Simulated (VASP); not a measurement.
# AcI2 (Fm-3m) in VASP: a series of runs

AcI2 is run at these levels: PBEsol; tasks: single point.

Everything below comes from runs of VASP 6.6.1. Logs are shortened: lines on timing, memory, paths and dates and some standing lists are left out, and cuts for length are marked.

**1. The cell of the first run**

The structure is cubic, space group Fm-3m (No. 225). The conventional cell has a = 8.611 Å, b = 8.611 Å, c = 8.611 Å, α = 90.00°, β = 90.00°, γ = 90.00°. Ac (site symmetry m-3m) has 8 I at 3.73 Å within 4.9 Å. Within 4.9 Å of I (site symmetry -43m) lie 4 Ac at 3.73 Å and 6 I at 4.31 Å.

**2. Single point, PBEsol**

Contents of INCAR:

```
PREC     = Accurate       # precision mode
ENCUT    = 520            # plane-wave cutoff, eV
EDIFF    = 1E-7           # SCF threshold, eV
ISMEAR   = 0              # smearing method
SIGMA    = 0.05           # smearing width, eV
LREAL    = F              # projectors in reciprocal space
LASPH    = T              # aspherical terms in the spheres
NELM     = 100            # most SCF steps
ALGO     = Normal         # electronic algorithm
ISIF     = 2              # what is computed and relaxed
LWAVE    = F              # write WAVECAR
LCHARG   = F              # write CHGCAR
GGA      = PS             # functional
NBANDS   = 20             # bands
```

Contents of KPOINTS:

```
regular mesh
0
Gamma
  4 4 4
```

Contents of POSCAR:

```
AcI2
1.0
    0.0000000000      4.3053813513      4.3053813513
    4.3053813513      0.0000000000      4.3053813513
    4.3053813513      4.3053813513      0.0000000000
Ac I
1 2
Direct
    0.0000000000      0.0000000000      0.0000000000
    0.2500000000      0.2500000000      0.2500000000
    0.7500000000      0.7500000000      0.7500000000
```

Potentials or basis: VASP PAW PBE potentials, release 64 (Ac, I).

Launch:

```console
$ cat potpaw_PBE.64/Ac/POTCAR potpaw_PBE.64/I/POTCAR > POTCAR
$ mpirun -np 1 vasp_std > vasp.out
```

OUTCAR:

```text
PREC = Accurate
   ENCUT = 520
   EDIFF = 1E-7
   ISMEAR = 0
   LREAL = F
   LASPH = T
   NELM = 100
   ISIF = 2
   GGA = PS

 ion  position               nearest neighbor table
   1  0.000  0.000  0.000-
   2  0.250  0.250  0.250-
   3  0.750  0.750  0.750-

  LATTYP: Found a face centered cubic cell.
 ALAT       =     8.6107627026

  Lattice vectors:

 A1 = (   0.0000000000,   4.3053813513,   4.3053813513)
 A2 = (   4.3053813513,   0.0000000000,   4.3053813513)
 A3 = (   4.3053813513,   4.3053813513,   0.0000000000)

Analysis of symmetry for initial positions (statically):
=====================================================================
 Subroutine PRICEL returns:
 Original cell was already a primitive cell.

 Routine SETGRP: Setting up the symmetry group for a
 face centered cubic supercell.

 Subroutine GETGRP returns: Found 48 space group operations
 (whereof 48 operations were pure point group operations)
 out of a pool of 48 trial point group operations.

The static configuration has the point symmetry O_h .

Analysis of symmetry for dynamics (positions and initial velocities):
=====================================================================
 Subroutine PRICEL returns:
 Original cell was already a primitive cell.

 Routine SETGRP: Setting up the symmetry group for a
 face centered cubic supercell.

 Subroutine GETGRP returns: Found 48 space group operations
 (whereof 48 operations were pure point group operations)
 out of a pool of 48 trial point group operations.

The dynamic configuration has the point symmetry O_h .

 Subroutine INISYM returns: Found 48 space group operations
 (whereof 48 operations are pure point group operations),
 and found     1 'primitive' translations

----------------------------------------------------------------------------------------

                                     Primitive cell

  volume of cell :     159.6118

  direct lattice vectors                    reciprocal lattice vectors
     0.000000000  4.305381351  4.305381351    -0.116133731  0.116133731  0.116133731
     4.305381351  0.000000000  4.305381351     0.116133731 -0.116133731  0.116133731
[... 63 lines left out ...]
   ICHARG =      2    charge: 1-file 2-atom 10-const
   ISPIN  =      1    spin polarized calculation?
   LNONCOLLINEAR =      F non collinear calculations
   LSORBIT =      F    spin-orbit coupling
   LASPH  =      T    aspherical Exc in radial PAW
   ENCUT  =  520.0 eV  38.22 Ry    6.18 a.u.  11.32 11.32 11.32*2*pi/ulx,y,z
   NELM   =    100;   NELMIN=  2; NELMDL= -5     # of ELM steps
   EDIFF  = 0.1E-06   stopping-criterion for ELM
   LREAL  =      F    real-space projection
   EDIFFG = 0.1E-05   stopping-criterion for IOM
   NSW    =      0    number of steps for IOM
   IBRION =     -1    ionic relax: 0-MD 1-quasi-New 2-CG
   NFREE  =      0    steps in history (QN), initial steepest desc. (CG)
   ISIF   =      2    stress and relaxation
   ISYM   =      2    0-nonsym 1-usesym 2-fastsym
   POTIM  = 0.5000    time-step for ionic-motion
   TEBEG  =    0.0;   TEEND  =   0.0 temperature during run
   PSTRESS=    0.0 pullay stress
   NELECT =      25.0000    total number of electrons
   NUPDOWN=      -1.0000    fix difference up-down
   EMIN   =  10.00;   EMAX   =-10.00  energy-range for DOS
   EFERMI =   0.00;   METHOD = LEGACY
   ISMEAR =     0;   SIGMA  =   0.05  broadening in eV -4-tet -1-fermi 0-gaus
   EFERMI_NEDOS =   21; number of points for ismear=-14 and -15
   IALGO  =     38    algorithm
   IMIX   =      4    mixing-type and parameters
     AMIX     =   0.40;   BMIX     =  1.00
     AMIX_MAG =   1.60;   BMIX_MAG =  1.00
  volume/ion in A,a.u.               =      53.20       359.04
  Fermi-wavevector in a.u.,A,eV,Ry     =   0.882470  1.667626 10.595578  0.778753
  Thomas-Fermi vector in A             =   2.003106
   LORBIT       =      0    0 simple, 1 ext, 2 COOP (PROOUT), +10 PAW based schemes
   GGA     = PS    functional components
   LHFCALC =     F    Hartree Fock is set to
   AEXX    =    0.0000 exact exchange contribution
   IVDW    =     0    specifies the selected vdW correction
   LEPSILON=     F    determine dielectric tensor
   LRPA    =     F    only Hartree local field effects (RPA)
 non-spin polarized calculation
 Gauss-broadening in eV      SIGMA  =   0.05
  energy-cutoff  :      520.00
  volume of cell :      159.61
 maximum number of plane-waves:      4336
 NGX is ok and might be reduce to    48
   NGX = 23   NGY = 23   NGZ = 23

 number of electron      25.0000001 magnetization

 Free energy of the ion-electron system (eV)
  ---------------------------------------------------
  ext. energy  EPLUGINS =         0.00000000
  ---------------------------------------------------
  free energy    TOTEN  =       -10.85987310 eV

  energy without entropy =      -10.85321762  energy(sigma->0) =      -10.85654536

 E-fermi :   4.5643     XC(G=0):  -7.7324

 val. band max:        4.5300161063   @ k =   0.5000   0.2500   0.0000
 cond. band min:       4.6994618668   @ k =  -0.2500   0.2500   0.0000
 fundamental gap:      0.1694457604
 Fermi energy:         4.5642898309

 k-point     1 :       0.0000    0.0000    0.0000
  band No.  band energies     occupation
      1     -33.3817      2.00000
      2     -12.9303      2.00000
      3     -12.9303      2.00000
      4     -12.9303      2.00000
      5     -10.0577      2.00000
      6      -9.5555      2.00000
[... 173 lines left out ...]
     19       6.9255      0.00000
     20       6.9269      0.00000

------------------------ aborting loop because EDIFF is reached ----------------------------------------

  FORCE on cell =-STRESS in cart. coord.  units (eV):
  Direction    XX          YY          ZZ          XY          YZ          ZX
  --------------------------------------------------------------------------------------
  -------------------------------------------------------------------------------------
  Total       -4.8633826     -4.8633826     -4.8633826     -0.0000000     -0.0000000     -0.0000000
  in kB      -48.8184679    -48.8184679    -48.8184679     -0.0000000     -0.0000000     -0.0000000
  external PRESSURE =     -48.8184679 kB  Pullay stress =       0.0000000 kB

 VOLUME and BASIS-vectors are now :
 -----------------------------------------------------------------------------
  energy-cutoff  :      520.00
  volume of cell :      159.61
      direct lattice vectors                 reciprocal lattice vectors
     0.000000000  4.305381351  4.305381351    -0.116133731  0.116133731  0.116133731
     4.305381351  0.000000000  4.305381351     0.116133731 -0.116133731  0.116133731
     4.305381351  4.305381351  0.000000000     0.116133731  0.116133731 -0.116133731

 POSITION                                       TOTAL-FORCE (eV/Angst)
 -----------------------------------------------------------------------------------
      0.00000      0.00000      0.00000         0.000000      0.000000      0.000000
      2.15269      2.15269      2.15269        -0.000000     -0.000000     -0.000000
      6.45807      6.45807      6.45807         0.000000      0.000000      0.000000
 -----------------------------------------------------------------------------------
    total drift:                               -0.000000     -0.000000     -0.000000

  FREE ENERGIE OF THE ION-ELECTRON SYSTEM (eV)
  ---------------------------------------------------
  free  energy   TOTEN  =       -10.8598731041 eV

  energy  without entropy=      -10.8532176230  energy(sigma->0) =      -10.85654536
```

stdout:

```text
POSCAR found type information on POSCAR AcI
 POSCAR found :  2 types and       3 ions
 scaLAPACK will be used
 -----------------------------------------------------------------------------
|                                                                             |
|                                                                             |
|     You enforced a specific xc type in the INCAR file but a different       |
|     I HOPE YOU KNOW WHAT YOU ARE DOING!                                     |
|                                                                             |
 -----------------------------------------------------------------------------

 LDA part: xc-table for (Slater+PW92), standard interpolation
 POSCAR, INCAR and KPOINTS ok, starting setup
 FFT: planning ... GRIDC
 FFT: planning ... GRID_SOFT
 FFT: planning ... GRID
 WAVECAR not read
 entering main loop
```

It took 36 s on 1 thread of Intel Xeon Platinum 8488C (Sapphire Rapids), shared host; peak memory 0.32 GiB.

Results:

- Free energy: -10.8599 eV
- Pressure: -4.9 GPa
- Band gap on the k mesh: zero (an odd number of electrons rules out a gap without spin polarisation)

Levels at points of the mesh, in eV from the Fermi level:
```csv
k point,band 8,band 9,band 10,band 11,band 12,band 13,band 14,band 15,band 16,band 17
"(0.00, 0.00, 0.00)",-5.26,-5.26,-3.77,-3.77,-3.77,-0.76,-0.09,-0.09,2.26,2.26
"(0.50, 0.00, 0.00)",-4.81,-4.81,-4.55,-4.37,-4.37,0.25,0.25,0.70,1.41,1.65
"(0.50, 0.50, 0.00)",-5.01,-5.01,-3.87,-3.87,-3.50,-0.53,0.49,0.68,1.27,1.27
```

Caveat: the cell stands under tension; the PAW data sets were made with another functional, which shifts forces and pressure a little; spin-orbit coupling is left out, which moves the levels of the heavy elements; an odd number of electrons without spin polarisation forces a metal; a magnetic or distorted state may lie lower.

**3. Single point, PBEsol**

This run uses another cell than the first one, of 40.64 Å³/atom.

Contents of INCAR:

```
SYSTEM = AcI2
PREC     = Accurate       ! precision mode
ENCUT    = 520            ! plane-wave cutoff, eV
EDIFF    = 1E-6           ! SCF threshold, eV
ISMEAR   = 0              ! smearing method
SIGMA    = 0.05           ! smearing width, eV
LREAL    = .False.        ! projectors in reciprocal space
LASPH    = .True.         ! aspherical terms in the spheres
NELM     = 100            ! most SCF steps
ALGO     = Fast           ! electronic algorithm
ISIF     = 2              ! what is computed and relaxed
LWAVE    = .False.        ! write WAVECAR
LCHARG   = .True.         ! write CHGCAR
GGA      = PS             ! functional
LELF     = .True.         ! ELF
LVHAR    = .True.       
NBANDS   = 20             ! bands
```

Contents of KPOINTS:

```
Automatic mesh
0
Gamma
  8 8 8
  0 0 0
```

Contents of POSCAR:

```
AcI2
1.0
    0.0000000000      3.9357511127      3.9357511127
    3.9357511127      0.0000000000      3.9357511127
    3.9357511127      3.9357511127      0.0000000000
Ac I
1 2
Direct
    0.0000000000      0.0000000000      0.0000000000
    0.2500000000      0.2500000000      0.2500000000
    0.7500000000      0.7500000000      0.7500000000
```

Potentials or basis: VASP PAW PBE potentials, release 64 (Ac, I).

Launch:

```console
$ cat potpaw_PBE.64/Ac/POTCAR potpaw_PBE.64/I/POTCAR > POTCAR
$ mpirun -np 1 vasp_std > vasp.out
```

Run time: 1.9 min. Hardware: 1 thread of Intel Xeon Platinum 8488C (Sapphire Rapids), shared host; peak memory 0.31 GiB.

Results (log left out):

* Free energy: -11.6106 eV
* Pressure: -0.1 GPa
* Band gap on the k mesh: zero (an odd number of electrons rules out a gap without spin polarisation)

Levels at points of the mesh, in eV from the Fermi level:
```tsv
k point	band 11	band 12	band 13	band 14	band 15	band 16
(0.00, 0.00, 0.00)	-3.91	-3.91	-0.34	-0.34	0.11	2.53
(0.50, 0.00, 0.00)	-4.76	-4.76	0.25	0.25	1.28	1.50
(0.50, 0.50, 0.00)	-4.15	-3.55	-0.77	0.96	1.02	1.77
```

Caveat: the PAW data sets were made with another functional, which shifts forces and pressure a little; spin-orbit coupling is left out, which moves the levels of the heavy elements; an odd number of electrons without spin polarisation forces a metal; a magnetic or distorted state may lie lower.

The gap in the log of VASP goes by the Fermi energy; the results here count the filled bands.